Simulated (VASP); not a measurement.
# Mn (Fm-3m) in VASP: single point with PBEsol

Aim: the single point of Mn with PBEsol.

Program: VASP 6.6.1. These are calculated values, not measurements. Logs are shortened: lines on timing, memory, paths and dates and some standing lists are left out, and cuts for length are marked.

### 1 The cell of the first run

It takes space group Fm-3m (No. 225, cubic). The conventional cell has a = 3.462 Å, b = 3.462 Å, c = 3.462 Å, α = 90.00°, β = 90.00°, γ = 90.00°. Within 3.2 Å of Mn (site symmetry m-3m) lie 12 Mn at 2.45 Å.

### 2 Single point, PBEsol

INCAR

```
SYSTEM = Mn
PREC     = Accurate       ! precision mode
ENCUT    = 520            ! plane-wave cutoff, eV
EDIFF    = 1E-6           ! SCF threshold, eV
ISMEAR   = -1             ! smearing method
SIGMA    = 0.13605693000000002 ! smearing width, eV
LREAL    = .False.        ! projectors in reciprocal space
LASPH    = .True.         ! aspherical terms in the spheres
NELM     = 60             ! most SCF steps
ALGO     = Normal         ! electronic algorithm
ISIF     = 2              ! what is computed and relaxed
LWAVE    = .False.        ! write WAVECAR
LCHARG   = .True.         ! write CHGCAR
GGA      = PS             ! functional
LELF     = .True.         ! ELF
LVHAR    = .True.       
NBANDS   = 12             ! bands
```

KPOINTS

```
Automatic mesh
0
Gamma
  16 16 16
  0 0 0
```

POSCAR

```
Mn
1.0
    0.0000000000      1.7309776514      1.7309776514
    1.7309776514      0.0000000000      1.7309776514
    1.7309776514      1.7309776514      0.0000000000
Mn
1
Direct
    0.0000000000      0.0000000000      0.0000000000
```

Potentials or basis: VASP PAW PBE potentials, release 64 (Mn_pv).

Started as:

```bash
$ cat potpaw_PBE.64/Mn_pv/POTCAR > POTCAR
$ mpirun -np 1 vasp_std > vasp.out
```

OUTCAR:

```text
SYSTEM = Mn
   PREC = Accurate
   ENCUT = 520
   EDIFF = 1E-6
   ISMEAR = -1
   LREAL = .False.
   LASPH = .True.
   NELM = 60
   ISIF = 2
   GGA = PS

 ion  position               nearest neighbor table
   1  0.000  0.000  0.000-

  LATTYP: Found a face centered cubic cell.
 ALAT       =     3.4619553028

  Lattice vectors:

 A1 = (   0.0000000000,   1.7309776514,   1.7309776514)
 A2 = (   1.7309776514,   0.0000000000,   1.7309776514)
 A3 = (   1.7309776514,   1.7309776514,   0.0000000000)

Analysis of symmetry for initial positions (statically):
=====================================================================
 Subroutine PRICEL returns:
 Original cell was already a primitive cell.

 Routine SETGRP: Setting up the symmetry group for a
 face centered cubic supercell.

 Subroutine GETGRP returns: Found 48 space group operations
 (whereof 48 operations were pure point group operations)
 out of a pool of 48 trial point group operations.

The static configuration has the point symmetry O_h .

Analysis of symmetry for dynamics (positions and initial velocities):
=====================================================================
 Subroutine PRICEL returns:
 Original cell was already a primitive cell.

 Routine SETGRP: Setting up the symmetry group for a
 face centered cubic supercell.

 Subroutine GETGRP returns: Found 48 space group operations
 (whereof 48 operations were pure point group operations)
 out of a pool of 48 trial point group operations.

The dynamic configuration has the point symmetry O_h .

 Subroutine INISYM returns: Found 48 space group operations
 (whereof 48 operations are pure point group operations),
 and found     1 'primitive' translations

----------------------------------------------------------------------------------------

                                     Primitive cell

  volume of cell :      10.3730

  direct lattice vectors                    reciprocal lattice vectors
     0.000000000  1.730977651  1.730977651    -0.288854105  0.288854105  0.288854105
     1.730977651  0.000000000  1.730977651     0.288854105 -0.288854105  0.288854105
     1.730977651  1.730977651  0.000000000     0.288854105  0.288854105 -0.288854105

  length of vectors
     2.447972071  2.447972071  2.447972071     0.500309986  0.500309986  0.500309986

  position of ions in fractional coordinates (direct lattice)
     0.000000000  0.000000000  0.000000000

  ion indices of the primitive-cell ions
   primitive index   ion index
                 1           1
[... 73 lines left out ...]
   LREAL  =      F    real-space projection
   EDIFFG = 0.1E-04   stopping-criterion for IOM
   NSW    =      0    number of steps for IOM
   IBRION =     -1    ionic relax: 0-MD 1-quasi-New 2-CG
   NFREE  =      0    steps in history (QN), initial steepest desc. (CG)
   ISIF   =      2    stress and relaxation
   ISYM   =      2    0-nonsym 1-usesym 2-fastsym
   POTIM  = 0.5000    time-step for ionic-motion
   TEBEG  =    0.0;   TEEND  =   0.0 temperature during run
   PSTRESS=    0.0 pullay stress
   NELECT =      13.0000    total number of electrons
   NUPDOWN=      -1.0000    fix difference up-down
   EMIN   =  10.00;   EMAX   =-10.00  energy-range for DOS
   EFERMI =   0.00;   METHOD = LEGACY
   ISMEAR =    -1;   SIGMA  =   0.14  broadening in eV -4-tet -1-fermi 0-gaus
   EFERMI_NEDOS =   21; number of points for ismear=-14 and -15
   IALGO  =     38    algorithm
   IMIX   =      4    mixing-type and parameters
     AMIX     =   0.40;   BMIX     =  1.00
     AMIX_MAG =   1.60;   BMIX_MAG =  1.00
  volume/ion in A,a.u.               =      10.37        70.00
  Fermi-wavevector in a.u.,A,eV,Ry     =   1.765040  3.335441 42.387118  3.115365
  Thomas-Fermi vector in A             =   2.832899
   LORBIT       =      0    0 simple, 1 ext, 2 COOP (PROOUT), +10 PAW based schemes
   GGA     = PS    functional components
   LHFCALC =     F    Hartree Fock is set to
   AEXX    =    0.0000 exact exchange contribution
   IVDW    =     0    specifies the selected vdW correction
   LEPSILON=     F    determine dielectric tensor
   LRPA    =     F    only Hartree local field effects (RPA)
 non-spin polarized calculation
  energy-cutoff  :      520.00
  volume of cell :       10.37
 maximum number of plane-waves:       291
   NGX =  9   NGY =  9   NGZ =  9

 number of electron      13.0000016 magnetization

 Free energy of the ion-electron system (eV)
  ---------------------------------------------------
  ext. energy  EPLUGINS =         0.00000000
  ---------------------------------------------------
  free energy    TOTEN  =        -9.71801317 eV

  energy without entropy =       -9.62911365  energy(sigma->0) =       -9.67356341

 E-fermi :  10.8353     XC(G=0): -14.4067

 val. band max:       10.8311374200   @ k =  -0.2500   0.3125   0.0625
 cond. band min:      10.8690459532   @ k =  -0.1875   0.1250   0.0000
 fundamental gap:      0.0379085332
 Fermi energy:        10.8353224224

 k-point     1 :       0.0000    0.0000    0.0000
  band No.  band energies     occupation
      1     -36.6187      2.00000
      2     -36.6187      2.00000
      3     -36.6187      2.00000
      4       2.3551      2.00000
      5       9.6450      1.99968
      6       9.6450      1.99968
      7       9.6450      1.99968
      8      11.4127      0.02830
      9      11.4127      0.02830
     10      32.4777      0.00000
     11      38.4932      0.00000
     12      38.4932      0.00000
[... 331 lines left out ...]
 k-point    24 :      -0.0625    0.0625    0.0000
  band No.  band energies     occupation
      1     -36.7003      2.00000
      2     -36.6423      2.00000
      3     -36.6244      2.00000
      4       2.8055      2.00000
      5       9.4377      1.99993
      6       9.7785      1.99915
      7       9.8058      1.99897
      8      11.2542      0.08800
      9      11.4324      0.02453
     10      32.4699      0.00000
     11      35.5932      0.00000
     12      37.7198      0.00000

 [... further k-points ...]
[... 5 lines left out ...]
  --------------------------------------------------------------------------------------
  -------------------------------------------------------------------------------------
  Total        0.0178943      0.0178943      0.0178943     -0.0000000     -0.0000000     -0.0000000
  in kB        2.7638964      2.7638964      2.7638964     -0.0000000     -0.0000000     -0.0000000
  external PRESSURE =       2.7638964 kB  Pullay stress =       0.0000000 kB

 VOLUME and BASIS-vectors are now :
 -----------------------------------------------------------------------------
  energy-cutoff  :      520.00
  volume of cell :       10.37
      direct lattice vectors                 reciprocal lattice vectors
     0.000000000  1.730977651  1.730977651    -0.288854105  0.288854105  0.288854105
     1.730977651  0.000000000  1.730977651     0.288854105 -0.288854105  0.288854105
     1.730977651  1.730977651  0.000000000     0.288854105  0.288854105 -0.288854105

 POSITION                                       TOTAL-FORCE (eV/Angst)
 -----------------------------------------------------------------------------------
      0.00000      0.00000      0.00000         0.000000      0.000000     -0.000000
 -----------------------------------------------------------------------------------
    total drift:                                0.000000      0.000000      0.000000

  FREE ENERGIE OF THE ION-ELECTRON SYSTEM (eV)
  ---------------------------------------------------
  free  energy   TOTEN  =        -9.7180131659 eV

  energy  without entropy=       -9.6291136546  energy(sigma->0) =       -9.67356341
```

Run time: 27 s. Hardware: 1 thread of Intel Xeon 8259CL, shared host; peak memory 0.13 GiB.

Results:

```yaml
Free_energy: -9.7180 eV
Pressure: 0.3 GPa
```

Caveat: the PAW data sets were made with another functional, which shifts forces and pressure a little; the run has no spin polarisation. Spin polarisation is off, so any magnetic state and its effect on volume and gap are missing.
